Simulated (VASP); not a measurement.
Crystal: Rh.

```xyz
4
Lattice="2.6917 0.0000 0.0000 -1.3459 2.3311 0.0000 0.0000 0.0000 8.7981" Properties=species:S:1:pos:R:3 pbc="T T T"
Rh    0.0000    0.0000    0.0000
Rh    0.0000    1.5541    2.1995
Rh    0.0000    0.0000    4.3990
Rh    1.3459    0.7770    6.5986
```

This isn't the form of Rh at room conditions, which is fcc.

Base run:

- Program: VASP 6.6.1
- Functional: PBEsol
- Potentials or basis: VASP PAW PBE potentials, release 64 (Rh_pv)
- Cutoff: 500 eV
- k mesh: 11 × 11 × 3
- Occupations: methfessel-paxton, width 0.1 eV
- Spin: no spin polarisation

Its results: band gap on the k mesh zero (bands 30 and 31 overlap by 1.64 eV); pressure -5.7 GPa.

Task: The run is repeated on the same cell with these changes: functional from PBEsol to LDA; potentials or basis from VASP PAW PBE potentials, release 64 (Rh_pv) to VASP PAW LDA potentials, release 64 (Rh_pv). What comes out?

Result: Band gap on the k mesh zero (bands 30 and 31 overlap by 1.64 eV); pressure -10.9 GPa.

Caveats: the cell stands under tension; the PAW data sets were made with another functional, which shifts forces and pressure a little (at least some runs).

Wall times with 4 atoms in the input: LDA single point, 47 s on one MPI rank of Intel Xeon (Emerald Rapids); PBEsol single point, 53 s on one MPI rank of Intel Xeon 8481C. Launch command: `mpirun -np 1 vasp_std > vasp.out`. Each time covers all that its run computed. The hosts were shared with other jobs, which can slow a run.
